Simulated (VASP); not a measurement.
# TiSe (P6_3/mmc) in VASP: relaxation of volume and atoms at fixed shape with LDA

Aim: the relaxation of volume and atoms at fixed shape of TiSe with LDA.

Program: VASP 6.6.1. These are calculated values, not measurements. Logs are shortened: lines on timing, memory, paths and dates and some standing lists are left out, and cuts for length are marked.

## Step 1: The cell of the first run

The structure is hexagonal, space group P6_3/mmc (No. 194). The conventional cell has a = 3.559 Å, b = 3.559 Å, c = 6.220 Å, α = 90.00°, β = 90.00°, γ = 120.00°. Ti (site symmetry -3m) has 6 Se at 2.58 Å and 2 Ti at 3.11 Å within 3.4 Å. Within 3.4 Å of Se (site symmetry -6m2) lie 6 Ti at 2.58 Å.

## Step 2: Relaxation of volume and atoms at fixed shape, LDA

File INCAR:

```
SYSTEM = TiSe
  PREC = Accurate
  ENCUT = 500
  EDIFF = 1E-7
  ISMEAR = 1
  SIGMA = 0.02
  LREAL = .False.
  LASPH = .True.
  NELM = 120
  ALGO = Normal
  ISIF = 8
  LWAVE = .False.
  LCHARG = .False.
  GGA = CA
  IBRION = 2
  NSW = 80
  EDIFFG = -0.03
  GGA_COMPAT = .False.
  NELMIN = 4
```

File KPOINTS:

```
Automatic mesh
0
Gamma
  6 6 3
  0 0 0
```

File POSCAR:

```
TiSe
1.0
    3.5590000000      0.0000000000      0.0000000000
   -1.7795000000      3.0821800000      0.0000000000
    0.0000000000      0.0000000000      6.2200000000
Ti Se
2 2
Direct
    0.0000000000      0.0000000000      0.0000000000
    0.0000000000      0.0000000000      0.5000000000
    0.3333333333      0.6666666667      0.2500000000
    0.6666666667      0.3333333333      0.7500000000
```

Potentials or basis: VASP PAW LDA potentials, release 64 (Ti_sv, Se).

On the command line:

```console
$ cat potpaw_LDA.64/Ti_sv/POTCAR potpaw_LDA.64/Se/POTCAR > POTCAR
$ mpirun -np 1 vasp_std > vasp.out
```

OUTCAR:

```text
SYSTEM = TiSe
   PREC = Accurate
   ENCUT = 500
   EDIFF = 1E-7
   ISMEAR = 1
   LREAL = .False.
   LASPH = .True.
   NELM = 120
   ISIF = 8
   GGA = CA
   IBRION = 2
   NSW = 80
   EDIFFG = -0.03
   NELMIN = 4

 ion  position               nearest neighbor table
   1  0.000  0.000  0.000-   3 2.58   4 2.58   4 2.58   3 2.58   4 2.58   3 2.58
   2  0.000  0.000  0.500-   3 2.58   4 2.58   4 2.58   3 2.58   4 2.58   3 2.58
   3  0.333  0.667  0.250-   1 2.58   2 2.58   1 2.58   2 2.58   1 2.58   2 2.58
   4  0.667  0.333  0.750-   1 2.58   2 2.58   1 2.58   2 2.58   1 2.58   2 2.58

  LATTYP: Found a hexagonal cell.
 ALAT       =     3.5590000000
 C/A-ratio  =     1.7476819331

  Lattice vectors:

 A1 = (   3.5590000000,   0.0000000000,   0.0000000000)
 A2 = (  -1.7795000000,   3.0821800000,   0.0000000000)
 A3 = (   0.0000000000,   0.0000000000,   6.2200000000)

Analysis of symmetry for initial positions (statically):
=====================================================================
 Subroutine PRICEL returns:
 Original cell was already a primitive cell.

 Routine SETGRP: Setting up the symmetry group for a
 hexagonal supercell.

 Subroutine GETGRP returns: Found 24 space group operations
 (whereof 12 operations were pure point group operations)
 out of a pool of 24 trial point group operations.

The static configuration has the point symmetry D_3d.
 The point group associated with its full space group is D_6h.

Analysis of symmetry for dynamics (positions and initial velocities):
=====================================================================
 Subroutine PRICEL returns:
 Original cell was already a primitive cell.

 Routine SETGRP: Setting up the symmetry group for a
 hexagonal supercell.

 Subroutine GETGRP returns: Found 24 space group operations
 (whereof 12 operations were pure point group operations)
 out of a pool of 24 trial point group operations.

The dynamic configuration has the point symmetry D_3d.
 The point group associated with its full space group is D_6h.

 Subroutine INISYM returns: Found 24 space group operations
 (whereof 12 operations are pure point group operations),
 and found     1 'primitive' translations

----------------------------------------------------------------------------------------

                                     Primitive cell

  volume of cell :      68.2302

  direct lattice vectors                    reciprocal lattice vectors
     3.559000000  0.000000000  0.000000000     0.280977803  0.162222842  0.000000000
    -1.779500000  3.082180000  0.000000000     0.000000000  0.324445685  0.000000000
     0.000000000  0.000000000  6.220000000     0.000000000  0.000000000  0.160771704

  length of vectors
     3.559000000  3.558996179  6.220000000     0.324445336  0.324445685  0.160771704

  position of ions in fractional coordinates (direct lattice)
     0.000000000  0.000000000  0.000000000
     0.000000000  0.000000000  0.500000000
     0.333333333  0.666666667  0.250000000
     0.666666667  0.333333333  0.750000000

  ion indices of the primitive-cell ions
   primitive index   ion index
                 1           1
                 2           2
                 3           3
                 4           4

----------------------------------------------------------------------------------------

 KPOINTS: Automatic mesh

Automatic generation of k-mesh.
 Grid dimensions read from file:
 generate k-points for:    6    6    3

 Generating k-lattice:

  Cartesian coordinates                     Fractional coordinates (reciprocal lattice)
     0.046829634  0.027037140  0.000000000     0.166666667  0.000000000  0.000000000
     0.000000000  0.054074281  0.000000000     0.000000000  0.166666667  0.000000000
     0.000000000  0.000000000  0.053590568     0.000000000  0.000000000  0.333333333

  Length of vectors
     0.054074223  0.054074281  0.053590568

  Shift w.r.t. Gamma in fractional coordinates (k-lattice)
     0.000000000  0.000000000  0.000000000

 Subroutine IBZKPT returns following result:
 ===========================================

 Found     14 irreducible k-points:

 Following reciprocal coordinates:
            Coordinates               Weight
  0.000000  0.000000  0.000000      1.000000
  0.166667  0.000000  0.000000      6.000000
  0.333333 -0.000000  0.000000      6.000000
  0.500000 -0.000000  0.000000      3.000000
  0.166667  0.166667  0.000000      6.000000
  0.333333  0.166667  0.000000     12.000000
  0.333333  0.333333  0.000000      2.000000
  0.000000  0.000000  0.333333      2.000000
  0.166667  0.000000  0.333333     12.000000
  0.333333 -0.000000  0.333333     12.000000
  0.500000 -0.000000  0.333333      6.000000
  0.166667  0.166667  0.333333     12.000000
  0.333333  0.166667  0.333333     24.000000
  0.333333  0.333333  0.333333      4.000000
   k-points           NKPTS =     14   k-points in BZ     NKDIM =     14   number of bands    NBANDS=     22
   number of dos      NEDOS =    301   number of ions     NIONS =      4
   total plane-waves  NPLWV =  37632
   dimension x,y,z NGX =    28 NGY =   28 NGZ =   48
   dimension x,y,z NGXF=    56 NGYF=   56 NGZF=   96
   ions per type =               2   2
   NGX,Y,Z   is equivalent  to a cutoff of  13.08, 13.08, 12.83 a.u.
   NGXF,Y,Z  is equivalent  to a cutoff of  26.16, 26.16, 25.66 a.u.
 SYSTEM =  TiSe
   PREC   = accura    normal or accurate (medium, high low for compatibility)
   ISTART =      0    job   : 0-new  1-cont  2-samecut
   ICHARG =      2    charge: 1-file 2-atom 10-const
   ISPIN  =      1    spin polarized calculation?
   LNONCOLLINEAR =      F non collinear calculations
   LSORBIT =      F    spin-orbit coupling
   LASPH  =      T    aspherical Exc in radial PAW
   ENCUT  =  500.0 eV  36.75 Ry    6.06 a.u.   6.49  6.49 11.34*2*pi/ulx,y,z
   NELM   =    120;   NELMIN=  4; NELMDL= -5     # of ELM steps
   EDIFF  = 0.1E-06   stopping-criterion for ELM
   LREAL  =      F    real-space projection
   EDIFFG = -.3E-01   stopping-criterion for IOM
   NSW    =     80    number of steps for IOM
   IBRION =      2    ionic relax: 0-MD 1-quasi-New 2-CG
   NFREE  =      1    steps in history (QN), initial steepest desc. (CG)
   ISIF   =      8    stress and relaxation
   ISYM   =      2    0-nonsym 1-usesym 2-fastsym
   POTIM  = 0.5000    time-step for ionic-motion
   TEBEG  =    0.0;   TEEND  =   0.0 temperature during run
   PSTRESS=    0.0 pullay stress
   NELECT =      36.0000    total number of electrons
   NUPDOWN=      -1.0000    fix difference up-down
   EMIN   =  10.00;   EMAX   =-10.00  energy-range for DOS
   EFERMI =   0.00;   METHOD = LEGACY
   ISMEAR =     1;   SIGMA  =   0.02  broadening in eV -4-tet -1-fermi 0-gaus
   EFERMI_NEDOS =   21; number of points for ismear=-14 and -15
   IALGO  =     38    algorithm
   IMIX   =      4    mixing-type and parameters
     AMIX     =   0.40;   BMIX     =  1.00
     AMIX_MAG =   1.60;   BMIX_MAG =  1.00
  volume/ion in A,a.u.               =      17.06       115.11
  Fermi-wavevector in a.u.,A,eV,Ry     =   1.322869  2.499860 23.809960  1.749983
  Thomas-Fermi vector in A             =   2.452519
   LORBIT       =      0    0 simple, 1 ext, 2 COOP (PROOUT), +10 PAW based schemes
   GGA     = CA    functional components
   LHFCALC =     F    Hartree Fock is set to
   AEXX    =    0.0000 exact exchange contribution
   IVDW    =     0    specifies the selected vdW correction
   LEPSILON=     F    determine dielectric tensor
   LRPA    =     F    only Hartree local field effects (RPA)
 conjugate gradient relaxation of ions
 non-spin polarized calculation
 Methfessel and Paxton  Order N= 1 SIGMA  =   0.02
  energy-cutoff  :      500.00
  volume of cell :       68.23
 maximum number of plane-waves:      1751
 NGX is ok and might be reduce to    28

--------------------------------------- Ionic step        1  -------------------------------------------

 number of electron      35.9999998 magnetization

 Free energy of the ion-electron system (eV)
  ---------------------------------------------------
  ext. energy  EPLUGINS =         0.00000000
  ---------------------------------------------------
  free energy    TOTEN  =       -30.18131890 eV

  energy without entropy =      -30.18133270  energy(sigma->0) =      -30.18132350

------------------------ aborting loop because EDIFF is reached ----------------------------------------

  FORCE on cell =-STRESS in cart. coord.  units (eV):
  Direction    XX          YY          ZZ          XY          YZ          ZX
  --------------------------------------------------------------------------------------
  -------------------------------------------------------------------------------------
  Total       -2.5205008     -2.5204936      0.0791806     -0.0000000      0.0000000     -0.0000000
  in kB      -59.1862811    -59.1861117      1.8593149     -0.0000000      0.0000000     -0.0000000
  external PRESSURE =     -38.8376926 kB  Pullay stress =       0.0000000 kB
[... 61 lines left out ...]
  energy  without entropy=      -30.1829922955  energy(sigma->0) =      -30.18295513

--------------------------------------- Ionic step        3  -------------------------------------------

 number of electron      36.0000013 magnetization

 Free energy of the ion-electron system (eV)
  ---------------------------------------------------
  ext. energy  EPLUGINS =         0.00000000
  ---------------------------------------------------
  free energy    TOTEN  =       -30.20725369 eV

  energy without entropy =      -30.20728912  energy(sigma->0) =      -30.20726550

 E-fermi :   9.0413     XC(G=0): -11.7155

 val. band max:        9.0305805758   @ k =   0.1667   0.0000   0.3333
 cond. band min:       9.1000160020   @ k =   0.3333   0.1667   0.0000
 fundamental gap:      0.0694354261
 Fermi energy:         9.0413026531

 k-point     1 :       0.0000    0.0000    0.0000
  band No.  band energies     occupation
      1     -47.5034      2.00000
      2     -47.4782      2.00000
      3     -24.3329      2.00000
      4     -24.1836      2.00000
      5     -24.1836      2.00000
      6     -24.1552      2.00000
[... 370 lines left out ...]
  FREE ENERGIE OF THE ION-ELECTRON SYSTEM (eV)
  ---------------------------------------------------
  free  energy   TOTEN  =       -30.2072536889 eV

  energy  without entropy=      -30.2072891235  energy(sigma->0) =      -30.20726550

 reached required accuracy - stopping structural energy minimisation
```

Wall time 78 s (1 thread of Intel Xeon 8481C, shared host); peak memory 0.17 GiB.

Results:

```yaml
Free_energy: -30.2073 eV
Relaxed_volume: 16.54 Å³/atom
Relaxed_cell: a = 3.523 Å, b = 3.523 Å, c = 6.156 Å, α = 90.00°, β = 90.00°, γ = 120.00°
Space_group_after_relaxing_to_0.1_Å: P6_3/mmc (No. 194)
Energy_gained_by_relaxing: 6.5 meV/atom
Ionic_steps: 3
Pressure_after_relaxing: 0.0 GPa
Band_gap_on_the_k_mesh: zero (bands 18 and 19 overlap by 0.85 eV)
```

Stress tensor (GPa, compression positive):
```
-2.46  0.00  0.00
 0.00 -2.46  0.00
 0.00  0.00  4.83
```

Step by step:
| step | energy change (eV) | largest force (eV/Å) | pressure (GPa) | volume (Å³) |
| --- | --- | --- | --- | --- |
| 1 | 0.0000 | 0.0000 | -3.88 | 68.23 |
| 2 | -0.0016 | 0.0000 | 4.17 | 64.23 |
| 3 | -0.0259 | 0.0000 | -0.03 | 66.15 |

Final structure:
```cif
data_structure
_symmetry_space_group_name_H-M 'P 1'
_symmetry_Int_Tables_number 1
_cell_length_a 3.5225
_cell_length_b 3.5225
_cell_length_c 6.1563
_cell_angle_alpha 90.000
_cell_angle_beta 90.000
_cell_angle_gamma 120.000
_cell_volume 66.15
loop_
_atom_site_label
_atom_site_type_symbol
_atom_site_fract_x
_atom_site_fract_y
_atom_site_fract_z
_atom_site_occupancy
Ti1 Ti 0.00000 0.00000 0.00000 1
Ti2 Ti 0.00000 0.00000 0.50000 1
Se1 Se 0.33333 0.66667 0.25000 1
Se2 Se 0.66667 0.33333 0.75000 1
```

LDA usually gives volumes a few per cent too small. Zero-point motion and thermal expansion aren't in these numbers.

The gap in the log of VASP goes by the Fermi energy; the results here count the filled bands.